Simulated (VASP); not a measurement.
# ZrPdSe3 (Pm-3m) in VASP: relaxation of cell and atoms with PBE

Aim: the relaxation of cell and atoms of ZrPdSe3 with PBE.

Program: VASP 6.6.1. These are calculated values, not measurements. Logs are shortened: lines on timing, memory, paths and dates and some standing lists are left out, and cuts for length are marked.

### Step 1. The cell of the first run

The structure is cubic, space group Pm-3m (No. 221). The conventional cell has a = 5.189 Å, b = 5.189 Å, c = 5.189 Å, α = 90.00°, β = 90.00°, γ = 90.00°. Within 3.4 Å of Zr (site symmetry m-3m) lie 6 Se at 2.59 Å. Pd (site symmetry m-3m) has 12 Se at 3.67 Å and 8 Zr at 4.49 Å within 4.8 Å. Se (site symmetry 4/mmm) has 2 Zr at 2.59 Å within 3.4 Å.

The cell was generated, and may not be a known phase.

### Step 2. Relaxation of cell and atoms, PBE, collinear spin

Input file INCAR:

```
SYSTEM = ZrPdSe3
PREC = Accurate
ENCUT = 600
EDIFF = 1E-6
ISMEAR = 0
SIGMA = 0.1
LREAL = .False.
LASPH = .True.
NELM = 150
ALGO = Fast
ISIF = 3
LWAVE = .False.
LCHARG = .False.
ISPIN = 2
MAGMOM = 0 0.6 0.26 0.26 0.26
LORBIT = 11
LMAXMIX = 4
GGA = PE
IBRION = 2
NSW = 100
EDIFFG = -0.01
KPAR = 4
```

Input file KPOINTS:

```
regular mesh
0
Gamma
  8 8 8
  0 0 0
```

Input file POSCAR:

```
ZrPdSe3
1.0
    5.1886778351      0.0000000000      0.0000000000
    0.0000000000      5.1886778351      0.0000000000
    0.0000000000      0.0000000000      5.1886778351
Zr Pd Se
1 1 3
Direct
    0.0000000000      0.0000000000      0.0000000000
    0.5000000000      0.5000000000      0.5000000000
    0.5000000000      0.0000000000      0.0000000000
    0.0000000000      0.5000000000      0.0000000000
    0.0000000000      0.0000000000      0.5000000000
```

Potentials or basis: VASP PAW PBE potentials, release 64 (Zr_sv, Pd, Se).

On the command line:

```
$ cat potpaw_PBE.64/Zr_sv/POTCAR potpaw_PBE.64/Pd/POTCAR potpaw_PBE.64/Se/POTCAR > POTCAR
$ mpirun -np 4 vasp_std > vasp.out
```

OUTCAR:

```text
SYSTEM = ZrPdSe3
   PREC = Accurate
   ENCUT = 600
   EDIFF = 1E-6
   ISMEAR = 0
   LREAL = .False.
   LASPH = .True.
   NELM = 150
   ISIF = 3
   ISPIN = 2
   LORBIT = 11
   GGA = PE
   IBRION = 2
   NSW = 100
   EDIFFG = -0.01

 ion  position               nearest neighbor table
   1  0.000  0.000  0.000-   3 2.59   4 2.59   5 2.59   5 2.59   4 2.59   3 2.59
   2  0.500  0.500  0.500-
   3  0.500  0.000  0.000-   1 2.59   1 2.59
   4  0.000  0.500  0.000-   1 2.59   1 2.59
   5  0.000  0.000  0.500-   1 2.59   1 2.59

  LATTYP: Found a simple cubic cell.
 ALAT       =     5.1886778351

  Lattice vectors:

 A1 = (   5.1886778351,   0.0000000000,   0.0000000000)
 A2 = (   0.0000000000,   5.1886778351,   0.0000000000)
 A3 = (   0.0000000000,   0.0000000000,   5.1886778351)

Analysis of symmetry for initial positions (statically):
=====================================================================
 Subroutine PRICEL returns:
 Original cell was already a primitive cell.

 Routine SETGRP: Setting up the symmetry group for a
 simple cubic supercell.

 Subroutine GETGRP returns: Found 48 space group operations
 (whereof 48 operations were pure point group operations)
 out of a pool of 48 trial point group operations.

The static configuration has the point symmetry O_h .

Analysis of symmetry for dynamics (positions and initial velocities):
=====================================================================
 Subroutine PRICEL returns:
 Original cell was already a primitive cell.

 Routine SETGRP: Setting up the symmetry group for a
 simple cubic supercell.

 Subroutine GETGRP returns: Found 48 space group operations
 (whereof 48 operations were pure point group operations)
 out of a pool of 48 trial point group operations.

The dynamic configuration has the point symmetry O_h .

Analysis of structural, dynamic, and magnetic symmetry:
=====================================================================
 Subroutine PRICEL returns:
 Original cell was already a primitive cell.

 Routine SETGRP: Setting up the symmetry group for a
 simple cubic supercell.

 Subroutine GETGRP returns: Found 48 space group operations
 (whereof 48 operations were pure point group operations)
 out of a pool of 48 trial point group operations.

The overall configuration has the point symmetry O_h .

 Subroutine INISYM returns: Found 48 space group operations
 (whereof 48 operations are pure point group operations),
 and found     1 'primitive' translations

----------------------------------------------------------------------------------------

                                     Primitive cell

  volume of cell :     139.6915

  direct lattice vectors                    reciprocal lattice vectors
     5.188677835  0.000000000  0.000000000     0.192727325  0.000000000  0.000000000
     0.000000000  5.188677835  0.000000000     0.000000000  0.192727325  0.000000000
     0.000000000  0.000000000  5.188677835     0.000000000  0.000000000  0.192727325

  length of vectors
     5.188677835  5.188677835  5.188677835     0.192727325  0.192727325  0.192727325

  position of ions in fractional coordinates (direct lattice)
     0.000000000  0.000000000  0.000000000
     0.500000000  0.500000000  0.500000000
     0.500000000  0.000000000  0.000000000
     0.000000000  0.500000000  0.000000000
     0.000000000  0.000000000  0.500000000

  ion indices of the primitive-cell ions
   primitive index   ion index
                 1           1
                 2           2
                 3           3
                 4           4
                 5           5

----------------------------------------------------------------------------------------

 KPOINTS: regular mesh

Automatic generation of k-mesh.
 Grid dimensions read from file:
 generate k-points for:    8    8    8

 Generating k-lattice:

  Cartesian coordinates                     Fractional coordinates (reciprocal lattice)
     0.024090916  0.000000000  0.000000000     0.125000000  0.000000000  0.000000000
     0.000000000  0.024090916  0.000000000     0.000000000  0.125000000  0.000000000
     0.000000000  0.000000000  0.024090916     0.000000000  0.000000000  0.125000000

  Length of vectors
     0.024090916  0.024090916  0.024090916

  Shift w.r.t. Gamma in fractional coordinates (k-lattice)
     0.000000000  0.000000000  0.000000000

 Subroutine IBZKPT returns following result:
 ===========================================

 Found     35 irreducible k-points:

 Following reciprocal coordinates:
            Coordinates               Weight
  0.000000  0.000000  0.000000      1.000000
  0.125000  0.000000  0.000000      6.000000
  0.250000  0.000000  0.000000      6.000000
  0.375000  0.000000  0.000000      6.000000
  0.500000  0.000000  0.000000      3.000000
  0.125000  0.125000  0.000000     12.000000
[... 16 lines left out ...]
  0.375000  0.375000  0.125000     24.000000
  0.500000  0.375000  0.125000     24.000000
 [... further k-points ...]
   k-points           NKPTS =     35   k-points in BZ     NKDIM =     35   number of bands    NBANDS=     25
   number of dos      NEDOS =    301   number of ions     NIONS =      5
   total plane-waves  NPLWV =  74088
   dimension x,y,z NGX =    42 NGY =   42 NGZ =   42
   dimension x,y,z NGXF=    84 NGYF=   84 NGZF=   84
   ions per type =               1   1   3
   NGX,Y,Z   is equivalent  to a cutoff of  13.46, 13.46, 13.46 a.u.
   NGXF,Y,Z  is equivalent  to a cutoff of  26.91, 26.91, 26.91 a.u.
 SYSTEM =  ZrPdSe3
   PREC   = accura    normal or accurate (medium, high low for compatibility)
   ISTART =      0    job   : 0-new  1-cont  2-samecut
   ICHARG =      2    charge: 1-file 2-atom 10-const
   ISPIN  =      2    spin polarized calculation?
   LNONCOLLINEAR =      F non collinear calculations
   LSORBIT =      F    spin-orbit coupling
   LASPH  =      T    aspherical Exc in radial PAW
   ENCUT  =  600.0 eV  44.10 Ry    6.64 a.u.  10.36 10.36 10.36*2*pi/ulx,y,z
   NELM   =    150;   NELMIN=  2; NELMDL= -5     # of ELM steps
   EDIFF  = 0.1E-05   stopping-criterion for ELM
   LREAL  =      F    real-space projection
   EDIFFG = -.1E-01   stopping-criterion for IOM
   NSW    =    100    number of steps for IOM
   IBRION =      2    ionic relax: 0-MD 1-quasi-New 2-CG
   NFREE  =      1    steps in history (QN), initial steepest desc. (CG)
   ISIF   =      3    stress and relaxation
   ISYM   =      2    0-nonsym 1-usesym 2-fastsym
   POTIM  = 0.5000    time-step for ionic-motion
   TEBEG  =    0.0;   TEEND  =   0.0 temperature during run
   PSTRESS=    0.0 pullay stress
   NELECT =      40.0000    total number of electrons
   NUPDOWN=      -1.0000    fix difference up-down
   EMIN   =  10.00;   EMAX   =-10.00  energy-range for DOS
   EFERMI =   0.00;   METHOD = LEGACY
   ISMEAR =     0;   SIGMA  =   0.10  broadening in eV -4-tet -1-fermi 0-gaus
   EFERMI_NEDOS =   21; number of points for ismear=-14 and -15
   IALGO  =     68    algorithm
   IMIX   =      4    mixing-type and parameters
     AMIX     =   0.40;   BMIX     =  1.00
     AMIX_MAG =   1.60;   BMIX_MAG =  1.00
  volume/ion in A,a.u.               =      27.94       188.54
  Fermi-wavevector in a.u.,A,eV,Ry     =   1.079041  2.039093 15.841677  1.164330
  Thomas-Fermi vector in A             =   2.214996
   LORBIT       =     11    0 simple, 1 ext, 2 COOP (PROOUT), +10 PAW based schemes
   GGA     = PE    functional components
   LHFCALC =     F    Hartree Fock is set to
   AEXX    =    0.0000 exact exchange contribution
   IVDW    =     0    specifies the selected vdW correction
   LEPSILON=     F    determine dielectric tensor
   LRPA    =     F    only Hartree local field effects (RPA)
 conjugate gradient relaxation of ions
 spin polarized calculation
 RMM-DIIS sequential band-by-band and
 Gauss-broadening in eV      SIGMA  =   0.10
  energy-cutoff  :      600.00
  volume of cell :      139.69
 maximum number of plane-waves:      4700
 NGX is ok and might be reduce to    42

--------------------------------------- Ionic step        1  -------------------------------------------

 number of electron      40.0000005 magnetization       0.8492503

 Free energy of the ion-electron system (eV)
  ---------------------------------------------------
  ext. energy  EPLUGINS =         0.00000000
  ---------------------------------------------------
  free energy    TOTEN  =       -24.64122570 eV

  energy without entropy =      -24.60597451  energy(sigma->0) =      -24.62360011

------------------------ aborting loop because EDIFF is reached ----------------------------------------

  FORCE on cell =-STRESS in cart. coord.  units (eV):
  Direction    XX          YY          ZZ          XY          YZ          ZX
  --------------------------------------------------------------------------------------
  -------------------------------------------------------------------------------------
  Total       -0.2379015     -0.2379015     -0.2379015      0.0000000      0.0000000     -0.0000000
  in kB       -2.7285863     -2.7285863     -2.7285863      0.0000000      0.0000000     -0.0000000
  external PRESSURE =      -2.7285863 kB  Pullay stress =       0.0000000 kB

 VOLUME and BASIS-vectors are now :
 -----------------------------------------------------------------------------
  energy-cutoff  :      600.00
  volume of cell :      139.69
      direct lattice vectors                 reciprocal lattice vectors
     5.188677835  0.000000000  0.000000000     0.192727325  0.000000000  0.000000000
     0.000000000  5.188677835  0.000000000     0.000000000  0.192727325  0.000000000
     0.000000000  0.000000000  5.188677835     0.000000000  0.000000000  0.192727325
[... 40 lines left out ...]
 POSITION                                       TOTAL-FORCE (eV/Angst)
 -----------------------------------------------------------------------------------
      0.00000      0.00000      0.00000        -0.000000     -0.000000      0.000000
      2.58838      2.58838      2.58838        -0.000000      0.000000      0.000000
      2.58838     -0.00000     -0.00000        -0.000000     -0.000000      0.000000
      0.00000      2.58838      0.00000         0.000000     -0.000000      0.000000
     -0.00000      0.00000      2.58838        -0.000000     -0.000000      0.000000
 -----------------------------------------------------------------------------------
    total drift:                                0.000000      0.000000     -0.000000

  FREE ENERGIE OF THE ION-ELECTRON SYSTEM (eV)
  ---------------------------------------------------
  free  energy   TOTEN  =       -24.6417184421 eV

  energy  without entropy=      -24.6061713696  energy(sigma->0) =      -24.62394491

--------------------------------------- Ionic step        3  -------------------------------------------

 number of electron      40.0000006 magnetization       0.8314506

 Free energy of the ion-electron system (eV)
  ---------------------------------------------------
  ext. energy  EPLUGINS =         0.00000000
  ---------------------------------------------------
  free energy    TOTEN  =       -24.64181449 eV

  energy without entropy =      -24.60633680  energy(sigma->0) =      -24.62407565

 E-fermi :   2.9640     XC(G=0):  -9.1558

 val. band max:        2.9571193573   @ k =   0.5000   0.0000   0.0000
 cond. band min:       2.9679429592   @ k =   0.5000   0.2500   0.1250
 fundamental gap:      0.0108236019
 Fermi energy:         2.9639505862

 spin component 1

 k-point     1 :       0.0000    0.0000    0.0000
  band No.  band energies     occupation
      1     -46.0982      1.00000
      2     -24.1859      1.00000
      3     -24.1859      1.00000
      4     -24.1859      1.00000
      5     -10.0397      1.00000
      6      -9.0949      1.00000
[... 17 lines left out ...]
     24       3.7543      0.00000
     25       3.8564      0.00000
[... 623 lines left out ...]
      5      -9.3966      1.00000
      6      -8.9962      1.00000
[... 17 lines left out ...]
     24       5.9075      0.00000
     25       6.4924      0.00000

 [... further k-points ...]

 spin component 2

 k-point     1 :       0.0000    0.0000    0.0000
  band No.  band energies     occupation
      1     -46.1130      1.00000
      2     -24.2036      1.00000
      3     -24.2036      1.00000
      4     -24.2036      1.00000
      5      -9.9204      1.00000
      6      -8.9675      1.00000
[... 17 lines left out ...]
     24       3.7557      0.00000
     25       3.9145      0.00000
[... 666 lines left out ...]
 POSITION                                       TOTAL-FORCE (eV/Angst)
 -----------------------------------------------------------------------------------
      0.00000      0.00000      0.00000        -0.000000     -0.000000      0.000000
      2.59008      2.59008      2.59008        -0.000000      0.000000      0.000000
      2.59008     -0.00000     -0.00000        -0.000000     -0.000000      0.000000
      0.00000      2.59008      0.00000         0.000000     -0.000000      0.000000
     -0.00000      0.00000      2.59008        -0.000000     -0.000000      0.000000
 -----------------------------------------------------------------------------------
    total drift:                                0.000000      0.000000     -0.000000

  FREE ENERGIE OF THE ION-ELECTRON SYSTEM (eV)
  ---------------------------------------------------
  free  energy   TOTEN  =       -24.6418144904 eV

  energy  without entropy=      -24.6063368032  energy(sigma->0) =      -24.62407565

 reached required accuracy - stopping structural energy minimisation

 total charge

# of ion       s       p       d       tot
------------------------------------------
    1        2.177   6.017   1.562   9.756
    2        0.097   0.049   8.711   8.858
    3        1.472   2.332   0.019   3.824
    4        1.472   2.332   0.019   3.824
    5        1.472   2.332   0.019   3.824
--------------------------------------------------
tot          6.690  13.063  10.331  30.084

 magnetization (x)

# of ion       s       p       d       tot
------------------------------------------
    1       -0.001  -0.000  -0.023  -0.024
    2       -0.001  -0.000   0.388   0.387
    3        0.003   0.103  -0.000   0.106
    4        0.003   0.103  -0.000   0.106
    5        0.003   0.103  -0.000   0.106
--------------------------------------------------
tot          0.007   0.310   0.365   0.682
```

It took 6.5 min on 4 MPI ranks of Oxide Virtual Turin-like, shared host; peak memory 0.48 GiB.

What came out:

| Item | Value |
| --- | --- |
| Free energy | -24.6418 eV |
| Relaxed volume | 27.80 Å³/atom |
| Relaxed cell | a = 5.180 Å, b = 5.180 Å, c = 5.180 Å, α = 90.00°, β = 90.00°, γ = 90.00° |
| Space group after relaxing (to 0.1 Å) | Pm-3m (No. 221) |
| Energy gained by relaxing | 0.1 meV/atom |
| Ionic steps | 3 |
| Pressure after relaxing | 0.0 GPa |
| Net moment | 0.83 μB per cell |
| Site moments | Zr -0.02; Pd +0.39; Se +0.11 μB |
| Valence electrons inside the program's atomic spheres | Zr 9.76; Pd 8.86; Se 3.82 |

The path:
```tsv
step	energy change (eV)	largest force (eV/Å)	pressure (GPa)	volume (Å³)
1	0.0000	0.0000	-0.27	139.69
2	-0.0005	0.0000	0.11	138.73
3	-0.0006	0.0000	0.01	139.00
```

Final structure:
```cif
data_structure
_symmetry_space_group_name_H-M 'P 1'
_symmetry_Int_Tables_number 1
_cell_length_a 5.1802
_cell_length_b 5.1802
_cell_length_c 5.1802
_cell_angle_alpha 90.000
_cell_angle_beta 90.000
_cell_angle_gamma 90.000
_cell_volume 139.00
loop_
_atom_site_label
_atom_site_type_symbol
_atom_site_fract_x
_atom_site_fract_y
_atom_site_fract_z
_atom_site_occupancy
Zr1 Zr 0.00000 0.00000 0.00000 1
Pd1 Pd 0.50000 0.50000 0.50000 1
Se1 Se 0.50000 0.00000 0.00000 1
Se2 Se 0.00000 0.50000 0.00000 1
Se3 Se 0.00000 0.00000 0.50000 1
```

Caveat: a moment this small can come from the mesh or the smearing.
